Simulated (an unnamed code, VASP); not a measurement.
## LiAlF4: VASP beside the unnamed code

```
Li Al F
1.0
     3.18536    0.00000    0.00000
     0.00000    3.18536    0.00000
     0.00000    0.00000    5.49041
Li Al F
1 1 4
Direct
  0.50000 0.50000 0.50000
  0.00000 0.00000 0.00000
  0.50000 0.00000 0.00000
  0.00000 0.50000 0.00000
  0.00000 0.00000 0.27700
  0.00000 0.00000 0.72300
```

Alike in both runs: task relaxation of cell and atoms; functional PBE; k mesh 6 × 6 × 4; occupations gaussian, width 0.1 eV; no spin polarisation.

```csv
,VASP,unnamed code
version,VASP 6.6.1,unnamed code
potentials or method,"VASP PAW PBE potentials, release 64 (Li_sv, Al, F), cutoff 750 eV","scalar-relativistic, plane waves, PAW"
valence electrons in the cell,34,34
```

|  | VASP | unnamed code | unnamed code less VASP |
| --- | --- | --- | --- |
| gap on the k mesh at the Fermi level, each at its own relaxed structure (eV) | 5.75 | 5.73 | -0.020 |
| relaxed volume (Å³/atom) | 13.14 | 13.18 | +0.042 |
| relaxed length of the cell vector where the two differ most in proportion (Å) | 3.587 | 3.593 | +0.0061 |

Noted on VASP's run: the volume moved by over 15 %.
